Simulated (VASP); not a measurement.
# Ga3BAs4 (Cm) in VASP: a series of runs

The runs below take Ga3BAs4 through single point, with PBEsol.

Program: VASP 6.6.1. These are calculated values, not measurements. Logs are shortened: lines on timing, memory, paths and dates and some standing lists are left out, and cuts for length are marked.

**1. The cell of the first run**

Symmetry: Cm, No. 8, monoclinic system. Conventional cell: a = 12.744 Å, b = 3.842 Å, c = 6.655 Å, α = 90.00°, β = 100.02°, γ = 90.00°. B (site symmetry m) has 4 As at 2.35 Å within 3.1 Å. Within 3.1 Å of Ga (site symmetry m) lie 4 As at 2.35 Å. Ga (site symmetry m) has 4 As at 2.35 Å within 3.1 Å. Within 3.1 Å of Ga (site symmetry m) lie 4 As at 2.35 Å. As (site symmetry m) has 3 Ga at 2.35 Å and 1 B at 2.35 Å within 3.1 Å. Within 3.1 Å of As (site symmetry m) lie 1 B at 2.35 Å and 3 Ga at 2.35 Å. As (site symmetry m) has 4 Ga at 2.35 Å within 3.1 Å. As (site symmetry m) has 2 B at 2.35 Å and 2 Ga at 2.35 Å within 3.1 Å.

**2. Single point, PBEsol**

File INCAR:

```
SYSTEM = Ga3BAs4
PREC = Accurate ; ENCUT = 500
EDIFF = 1E-6 ; ISMEAR = 0
SIGMA = 0.1 ; LREAL = .False.
LASPH = .True. ; NELM = 120
ALGO = Normal ; ISIF = 2
LWAVE = .False. ; LCHARG = .False.
GGA = PS ; NBANDS = 41
GGA_COMPAT = .False.
```

File KPOINTS:

```
regular mesh
0
Gamma
  6 6 4
  0 0 0
```

File POSCAR:

```
Ga3BAs4
1.0
   -2.7170000000      2.7170000000      0.0000000000
   -2.7170000000     -5.4340000000      2.7170000000
    2.7170000000      2.7170000000      5.4340000000
B Ga As
1 3 4
Direct
    0.0000000000      0.0000000000      0.0000000000
    0.7500000000      0.5000000000      0.2500000000
    0.5000000000      0.0000000000      0.5000000000
    0.2500000000      0.5000000000      0.7500000000
    0.1875000000      0.3750000000      0.0625000000
    0.9375000000      0.8750000000      0.3125000000
    0.6875000000      0.3750000000      0.5625000000
    0.4375000000      0.8750000000      0.8125000000
```

Potentials or basis: VASP PAW PBE potentials, release 64 (B, Ga_d, As).

Started as:

```console
$ cat potpaw_PBE.64/B/POTCAR potpaw_PBE.64/Ga_d/POTCAR potpaw_PBE.64/As/POTCAR > POTCAR
$ mpirun -np 1 vasp_std > vasp.out
```

OUTCAR:

```text
SYSTEM = Ga3BAs4
   PREC = Accurate
   ENCUT = 500
   EDIFF = 1E-6
   ISMEAR = 0
   LREAL = .False.
   LASPH = .True.
   NELM = 120
   ISIF = 2
   GGA = PS

 ion  position               nearest neighbor table
   1  0.000  0.000  0.000-   5 2.35   6 2.35   8 2.35   8 2.35
   2  0.750  0.500  0.250-   5 2.35   6 2.35   7 2.35   5 2.35
   3  0.500  0.000  0.500-   6 2.35   7 2.35   8 2.35   6 2.35
   4  0.250  0.500  0.750-   5 2.35   7 2.35   8 2.35   7 2.35
   5  0.188  0.375  0.062-   2 2.35   1 2.35   2 2.35   4 2.35
   6  0.938  0.875  0.312-   3 2.35   1 2.35   2 2.35   3 2.35
   7  0.688  0.375  0.562-   4 2.35   2 2.35   3 2.35   4 2.35
   8  0.438  0.875  0.812-   1 2.35   1 2.35   3 2.35   4 2.35

  LATTYP: Found a base centered monoclinic cell.
 ALAT       =    12.7438596194
 B/A-ratio  =     0.3015113446
 C/A-ratio  =     0.5222329679
 COS(beta)  =    -0.1740776560

  Lattice vectors:

 A1 = (  -5.4340000000,  -2.7170000000,   2.7170000000)
 A2 = (  -2.7170000000,  -5.4340000000,   2.7170000000)
 A3 = (   2.7170000000,   2.7170000000,   5.4340000000)

Analysis of symmetry for initial positions (statically):
=====================================================================
 Subroutine PRICEL returns:
 Original cell was already a primitive cell.

 Routine SETGRP: Setting up the symmetry group for a
 base centered monoclinic supercell.

 Subroutine GETGRP returns: Found  2 space group operations
 (whereof  2 operations were pure point group operations)
 out of a pool of  4 trial point group operations.

The static configuration has the point symmetry C_1h.

Analysis of symmetry for dynamics (positions and initial velocities):
=====================================================================
 Subroutine PRICEL returns:
 Original cell was already a primitive cell.

 Routine SETGRP: Setting up the symmetry group for a
 base centered monoclinic supercell.

 Subroutine GETGRP returns: Found  2 space group operations
 (whereof  2 operations were pure point group operations)
 out of a pool of  4 trial point group operations.

The dynamic configuration has the point symmetry C_1h.

 Subroutine INISYM returns: Found  2 space group operations
 (whereof  2 operations are pure point group operations),
 and found     1 'primitive' translations

----------------------------------------------------------------------------------------

                                     Primitive cell

  volume of cell :     160.4571

  direct lattice vectors                    reciprocal lattice vectors
    -2.717000000  2.717000000  0.000000000    -0.230033125  0.138019875  0.046006625
    -2.717000000 -5.434000000  2.717000000    -0.092013250 -0.092013250  0.092013250
     2.717000000  2.717000000  5.434000000     0.046006625  0.046006625  0.138019875

  length of vectors
     3.842418249  6.655263631  6.655263631     0.272178864  0.159371624  0.152586713

  position of ions in fractional coordinates (direct lattice)
     0.000000000  0.000000000  0.000000000
     0.750000000  0.500000000  0.250000000
     0.500000000  0.000000000  0.500000000
     0.250000000  0.500000000  0.750000000
     0.187500000  0.375000000  0.062500000
     0.937500000  0.875000000  0.312500000
     0.687500000  0.375000000  0.562500000
     0.437500000  0.875000000  0.812500000

  ion indices of the primitive-cell ions
   primitive index   ion index
                 1           1
                 2           2
                 3           3
                 4           4
                 5           5
                 6           6
                 7           7
                 8           8

----------------------------------------------------------------------------------------

 KPOINTS: regular mesh

Automatic generation of k-mesh.
 Grid dimensions read from file:
 generate k-points for:    6    6    4

 Generating k-lattice:

  Cartesian coordinates                     Fractional coordinates (reciprocal lattice)
    -0.038338854  0.023003312  0.007667771     0.166666667 -0.000000000  0.000000000
    -0.015335542 -0.015335542  0.015335542     0.000000000  0.166666667  0.000000000
     0.011501656  0.011501656  0.034504969     0.000000000  0.000000000  0.250000000

  Length of vectors
     0.045363144  0.026561937  0.038146678

  Shift w.r.t. Gamma in fractional coordinates (k-lattice)
     0.000000000  0.000000000  0.000000000

 Subroutine IBZKPT returns following result:
 ===========================================

 Found     47 irreducible k-points:

 Following reciprocal coordinates:
            Coordinates               Weight
  0.000000  0.000000  0.000000      1.000000
  0.166667 -0.000000  0.000000      4.000000
  0.333333 -0.000000  0.000000      4.000000
  0.500000 -0.000000  0.000000      2.000000
  0.000000  0.166667 -0.000000      2.000000
  0.166667  0.166667 -0.000000      4.000000
[... 16 lines left out ...]
  0.500000  0.166667  0.250000      4.000000
 -0.333333  0.166667  0.250000      4.000000
 [... further k-points ...]
   k-points           NKPTS =     47   k-points in BZ     NKDIM =     47   number of bands    NBANDS=     41
   number of dos      NEDOS =    301   number of ions     NIONS =      8
   total plane-waves  NPLWV =  70000
   dimension x,y,z NGX =    28 NGY =   50 NGZ =   50
   dimension x,y,z NGXF=    56 NGYF=  100 NGZF=  100
   ions per type =               1   3   4
   NGX,Y,Z   is equivalent  to a cutoff of  12.11, 12.49, 12.49 a.u.
   NGXF,Y,Z  is equivalent  to a cutoff of  24.23, 24.98, 24.98 a.u.
 SYSTEM =  Ga3BAs4
   PREC   = accura    normal or accurate (medium, high low for compatibility)
   ISTART =      0    job   : 0-new  1-cont  2-samecut
   ICHARG =      2    charge: 1-file 2-atom 10-const
   ISPIN  =      1    spin polarized calculation?
   LNONCOLLINEAR =      F non collinear calculations
   LSORBIT =      F    spin-orbit coupling
   LASPH  =      T    aspherical Exc in radial PAW
   ENCUT  =  500.0 eV  36.75 Ry    6.06 a.u.   7.01 12.13 12.13*2*pi/ulx,y,z
   NELM   =    120;   NELMIN=  2; NELMDL= -5     # of ELM steps
   EDIFF  = 0.1E-05   stopping-criterion for ELM
   LREAL  =      F    real-space projection
[... 7 lines left out ...]
   TEBEG  =    0.0;   TEEND  =   0.0 temperature during run
   PSTRESS=    0.0 pullay stress
   NELECT =      62.0000    total number of electrons
   NUPDOWN=      -1.0000    fix difference up-down
   EMIN   =  10.00;   EMAX   =-10.00  energy-range for DOS
   EFERMI =   0.00;   METHOD = LEGACY
   ISMEAR =     0;   SIGMA  =   0.10  broadening in eV -4-tet -1-fermi 0-gaus
   EFERMI_NEDOS =   21; number of points for ismear=-14 and -15
   IALGO  =     38    algorithm
   IMIX   =      4    mixing-type and parameters
     AMIX     =   0.40;   BMIX     =  1.00
     AMIX_MAG =   1.60;   BMIX_MAG =  1.00
  volume/ion in A,a.u.               =      20.06       135.35
  Fermi-wavevector in a.u.,A,eV,Ry     =   1.192392  2.253294 19.344749  1.421799
  Thomas-Fermi vector in A             =   2.328431
   LORBIT       =      0    0 simple, 1 ext, 2 COOP (PROOUT), +10 PAW based schemes
   GGA     = PS    functional components
   LHFCALC =     F    Hartree Fock is set to
   AEXX    =    0.0000 exact exchange contribution
   IVDW    =     0    specifies the selected vdW correction
   LEPSILON=     F    determine dielectric tensor
   LRPA    =     F    only Hartree local field effects (RPA)
 non-spin polarized calculation
 Gauss-broadening in eV      SIGMA  =   0.10
  energy-cutoff  :      500.00
  volume of cell :      160.46
 maximum number of plane-waves:      4096
   NGX = 13   NGY = 25   NGZ = 25

 number of electron      61.9999962 magnetization

 Free energy of the ion-electron system (eV)
  ---------------------------------------------------
  ext. energy  EPLUGINS =         0.00000000
  ---------------------------------------------------
  free energy    TOTEN  =       -37.56697651 eV

  energy without entropy =      -37.56697651  energy(sigma->0) =      -37.56697651

 E-fermi :   4.7627     XC(G=0): -10.0289

 val. band max:        4.3969963929   @ k =   0.0000   0.0000   0.0000
 cond. band min:       5.1262671821   @ k =   0.0000   0.5000  -0.0000
 fundamental gap:      0.7292707892
 Fermi energy:         4.7626973837

 k-point     1 :       0.0000    0.0000    0.0000
  band No.  band energies     occupation
      1     -10.7611      2.00000
      2     -10.7269      2.00000
      3     -10.6845      2.00000
      4     -10.6183      2.00000
      5     -10.6159      2.00000
      6     -10.5890      2.00000
[... 33 lines left out ...]
     40       8.9183      0.00000
     41       9.1597      0.00000

 k-point     2 :       0.1667   -0.0000    0.0000
  band No.  band energies     occupation
      1     -10.7609      2.00000
      2     -10.7241      2.00000
      3     -10.6846      2.00000
      4     -10.6380      2.00000
      5     -10.6105      2.00000
      6     -10.5894      2.00000
[... 33 lines left out ...]
     40       8.8509      0.00000
     41       9.0488      0.00000

 k-point     3 :       0.3333   -0.0000    0.0000
  band No.  band energies     occupation
      1     -10.7636      2.00000
      2     -10.7302      2.00000
      3     -10.6908      2.00000
      4     -10.6645      2.00000
      5     -10.5990      2.00000
      6     -10.5846      2.00000
[... 33 lines left out ...]
     40       9.7041      0.00000
     41      10.0506      0.00000

 k-point     4 :       0.5000   -0.0000    0.0000
  band No.  band energies     occupation
      1     -10.7661      2.00000
      2     -10.7391      2.00000
      3     -10.6974      2.00000
      4     -10.6700      2.00000
      5     -10.5946      2.00000
      6     -10.5775      2.00000
[... 825 lines left out ...]
     40       9.2873      0.00000
     41       9.5432      0.00000

 k-point    23 :       0.5000    0.1667    0.2500
  band No.  band energies     occupation
      1     -10.7687      2.00000
      2     -10.7394      2.00000
      3     -10.7041      2.00000
      4     -10.6676      2.00000
      5     -10.5971      2.00000
      6     -10.5771      2.00000
[... 33 lines left out ...]
     40       9.4960      0.00000
     41      10.0872      0.00000

 k-point    24 :      -0.3333    0.1667    0.2500
  band No.  band energies     occupation
      1     -10.7654      2.00000
      2     -10.7308      2.00000
      3     -10.6939      2.00000
      4     -10.6615      2.00000
      5     -10.6020      2.00000
      6     -10.5842      2.00000
[... 33 lines left out ...]
     40       9.5758      0.00000
     41       9.9324      0.00000

 [... further k-points ...]

------------------------ aborting loop because EDIFF is reached ----------------------------------------

  FORCE on cell =-STRESS in cart. coord.  units (eV):
  Direction    XX          YY          ZZ          XY          YZ          ZX
  --------------------------------------------------------------------------------------
  -------------------------------------------------------------------------------------
  Total        2.7499859      2.7499859      2.4802169     -0.0911630      0.0123042      0.0123042
  in kB       27.4588375     27.4588375     24.7651717     -0.9102702      0.1228588      0.1228586
  external PRESSURE =      26.5609489 kB  Pullay stress =       0.0000000 kB

 VOLUME and BASIS-vectors are now :
 -----------------------------------------------------------------------------
  energy-cutoff  :      500.00
  volume of cell :      160.46
      direct lattice vectors                 reciprocal lattice vectors
    -2.717000000  2.717000000  0.000000000    -0.230033125  0.138019875  0.046006625
    -2.717000000 -5.434000000  2.717000000    -0.092013250 -0.092013250  0.092013250
     2.717000000  2.717000000  5.434000000     0.046006625  0.046006625  0.138019875

 POSITION                                       TOTAL-FORCE (eV/Angst)
 -----------------------------------------------------------------------------------
      0.00000      0.00000      0.00000        -0.045070     -0.045070      0.104928
     -2.71700     -0.00000      2.71700         0.067092      0.067092     -0.155413
      0.00000      2.71700      2.71700        -0.106935     -0.106935     -0.023400
      0.00000      0.00000      5.43400         0.089431      0.089431      0.010227
     -1.35850     -1.35850      1.35850         1.435097      1.435097     -1.417471
     -4.07550     -1.35850      4.07550        -1.410841     -1.410841     -1.429272
     -1.35850      1.35850      4.07550        -0.067949     -0.067949      0.048459
     -1.35850     -1.35850      6.79250         0.039174      0.039174      2.861942
 -----------------------------------------------------------------------------------
    total drift:                                0.000193      0.000161     -0.000237

  FREE ENERGIE OF THE ION-ELECTRON SYSTEM (eV)
  ---------------------------------------------------
  free  energy   TOTEN  =       -37.5669765138 eV

  energy  without entropy=      -37.5669765121  energy(sigma->0) =      -37.56697651
```

Run time: 8.2 min. Hardware: 1 thread of Oxide Virtual Turin-like, shared host; peak memory 0.37 GiB.

Results:

| Property | Result |
| --- | --- |
| Free energy | -37.5670 eV |
| Pressure | 2.7 GPa |
| Largest force | 2.862 eV/Å |
| Band gap on the k mesh | 0.73 eV (least direct gap 0.75 eV) |

Forces on the atoms (eV/Å):
```
B   -0.045 -0.045  0.105
Ga   0.067  0.067 -0.155
Ga  -0.107 -0.107 -0.023
Ga   0.089  0.089  0.010
As   1.435  1.435 -1.417
As  -1.411 -1.411 -1.429
As  -0.068 -0.068  0.048
As   0.039  0.039  2.862
```

Caveat: semilocal functionals underestimate gaps, and a narrow one can read as zero; the PAW data sets were made with another functional, which shifts forces and pressure a little. A k mesh can miss the band edges.

**3. Single point, PBEsol**

File INCAR:

```
ALGO     = Normal         # electronic algorithm
EDIFF    = 1E-6           # SCF threshold, eV
ENCUT    = 500            # plane-wave cutoff, eV
GGA      = PS             # functional
GGA_COMPAT= F            
ISIF     = 2              # what is computed and relaxed
ISMEAR   = 0              # smearing method
LASPH    = T              # aspherical terms in the spheres
LCHARG   = F              # write CHGCAR
LREAL    = F              # projectors in reciprocal space
LWAVE    = F              # write WAVECAR
NBANDS   = 41             # bands
NELM     = 120            # most SCF steps
PREC     = Accurate       # precision mode
SIGMA    = 0.1            # smearing width, eV
```

File KPOINTS:

```
k-points
0
Gamma
  6 6 4
```

File POSCAR:

```
Ga3BAs4
1.0
   -2.7089570169      2.7089570169      0.0000000000
   -2.7129208108     -5.4218778277      2.7354100307
    2.7111237005      2.7111237005      5.4693925243
B Ga As
1 3 4
Direct
    0.0010248657      0.0020497314      0.0043852015
    0.7463230847      0.4926461694      0.2370580391
    0.5005147477      0.0010294953      0.4984135099
    0.2536269741      0.5072539482      0.7638588479
    0.1661854587      0.3323709173      0.0566195387
    0.9404331173      0.8808662347      0.2800106647
    0.6939561732      0.3879123465      0.5642238335
    0.4479355786      0.8958711572      0.8454303648
```

Potentials or basis: VASP PAW PBE potentials, release 64 (B, Ga_d, As).

Started as:

```console
$ cat potpaw_PBE.64/B/POTCAR potpaw_PBE.64/Ga_d/POTCAR potpaw_PBE.64/As/POTCAR > POTCAR
$ mpirun -np 1 vasp_std > vasp.out
```

It took 7.3 min on 1 thread of Oxide Virtual Turin-like, shared host; peak memory 0.36 GiB.

It converged, with:

```
Free energy            : -38.6118 eV
Pressure               : 0.4 GPa
Largest force          : 0.060 eV/Å
Band gap on the k mesh : 0.38 eV
```

Forces in eV/Å, atoms in the order of the input:
```
B    0.016  0.016 -0.056
Ga  -0.007 -0.007  0.033
Ga   0.017  0.017  0.044
Ga  -0.031 -0.031  0.008
As   0.011  0.011  0.001
As   0.001  0.001 -0.012
As   0.004  0.004 -0.017
As  -0.012 -0.012 -0.003
```

Levels at points of the mesh, in eV from the valence-band top:
| k point | band 28 | band 29 | band 30 | band 31 | band 32 | band 33 | band 34 | band 35 |
| --- | --- | --- | --- | --- | --- | --- | --- | --- |
| (0.00, 0.00, 0.00) | -1.21 | -0.39 | -0.20 | 0.00 | 0.38 | 1.19 | 1.52 | 2.22 |
| (0.50, 0.00, 0.00) | -3.37 | -3.12 | -2.24 | -2.03 | 2.46 | 2.53 | 2.89 | 3.18 |
| (0.00, 0.50, 0.00) | -1.33 | -0.83 | -0.80 | -0.61 | 0.48 | 1.05 | 1.21 | 1.38 |
| (0.00, 0.00, 0.50) | -1.74 | -1.46 | -1.37 | -1.06 | 1.16 | 2.58 | 2.64 | 2.78 |
| (0.50, 0.00, 0.50) | -2.73 | -2.22 | -1.54 | -1.41 | 0.67 | 1.06 | 1.11 | 1.72 |
| (0.00, 0.50, 0.50) | -2.29 | -1.98 | -1.03 | -0.63 | 0.88 | 1.95 | 2.40 | 2.53 |

Caveat: semilocal functionals underestimate gaps, and a narrow one can read as zero; the PAW data sets were made with another functional, which shifts forces and pressure a little.
